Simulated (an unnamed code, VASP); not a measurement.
Two plane-wave programs on Hg3P2

The input INCAR:

```
SYSTEM = Hg3P2
PREC = Accurate
ENCUT = 600
EDIFF = 1E-7
ISMEAR = 0
SIGMA = 0.1
LREAL = .False.
LASPH = .True.
NELM = 80
ALGO = Normal
ISIF = 3
LWAVE = .False.
LCHARG = .False.
GGA = PE
IBRION = 2
NSW = 90
EDIFFG = -0.04
```

Contents of KPOINTS:

```
Automatic mesh
0
Gamma
  4 4 4
  0 0 0
```

POSCAR

```
Hg3P2
1.0
    6.4923726800      0.0000000000      0.0000000000
    0.0000000000      6.4923726800      0.0000000000
    0.0000000000      0.0000000000      6.4923726800
Hg P
3 2
Direct
    0.0000000000      0.5000000000      0.5000000000
    0.5000000000      0.0000000000      0.5000000000
    0.5000000000      0.5000000000      0.0000000000
    0.0000000000      0.0000000000      0.0000000000
    0.5000000000      0.5000000000      0.5000000000
```

Input for the unnamed code:

```yaml
crystal:
  lattice:
    - [6.49237268, 0.0, 0.0]
    - [0.0, 6.49237268, 0.0]
    - [0.0, 0.0, 6.49237268]
  atoms:
    - { symbol: Hg, position: [0.0, 0.5, 0.5] }
    - { symbol: Hg, position: [0.5, 0.0, 0.5] }
    - { symbol: Hg, position: [0.5, 0.5, 0.0] }
    - { symbol: P, position: [0.0, 0.0, 0.0] }
    - { symbol: P, position: [0.5, 0.5, 0.5] }
basis:
  ecutwfc: 420
kpoints:
  mp_grid: { grid: [4, 4, 4] }
hamiltonian:
  xc: pbe
scf:
  occupations: { method: gaussian, width: 0.1 }
  lower_state_search: "off"
output:
  forces: true
  stress: true
  eigenvalues: true
relax:
  adjacent_minimum: "off"
  f_tol: 0.04
  max_steps: 70
  cell: { stress_tol: 0.4 }
```

Alike in both runs: task relaxation of cell and atoms; functional PBE; k mesh 4 × 4 × 4; occupations gaussian, width 0.1 eV; no spin polarisation.

|  | VASP | unnamed code |
| --- | --- | --- |
| version | VASP 6.6.1 | unnamed code |
| potentials or method | VASP PAW PBE potentials, release 64 (Hg, P), cutoff 600 eV | scalar-relativistic, plane waves, PAW |
| valence electrons in the cell | 46 | 70 |

```tsv
	VASP	unnamed code	unnamed code less VASP
gap on the k mesh at the Fermi level, each at its own relaxed structure (eV)	none	none	-
relaxed volume (Å³/atom)	26.06	25.78	-0.282
relaxed cell length with the largest relative difference (Å)	5.070	5.051	-0.0183
```

A gap of «none» marks a metal or a gap that the smearing closes. VASP's potentials hold 46 valence electrons a cell and the unnamed code's 70, so a difference there can come from the potentials and not from the codes.

Neither program's run includes spin-orbit coupling. Noted on VASP's run: the volume moved by over 15 %.

How long it took:

- unnamed code: 54 s of wall time on 1 thread of an Arm Neoverse V1, started by `dft run input.yaml --threads 1 --pin off --max-ram 2560MiB --backend cpu --events-out ev --progress --plain --runs-dir out`.

Each run was timed once on a host shared with other jobs, which can slow it. The unnamed code's time covers its whole relaxation, of 8 steps. The unnamed code was a development build.
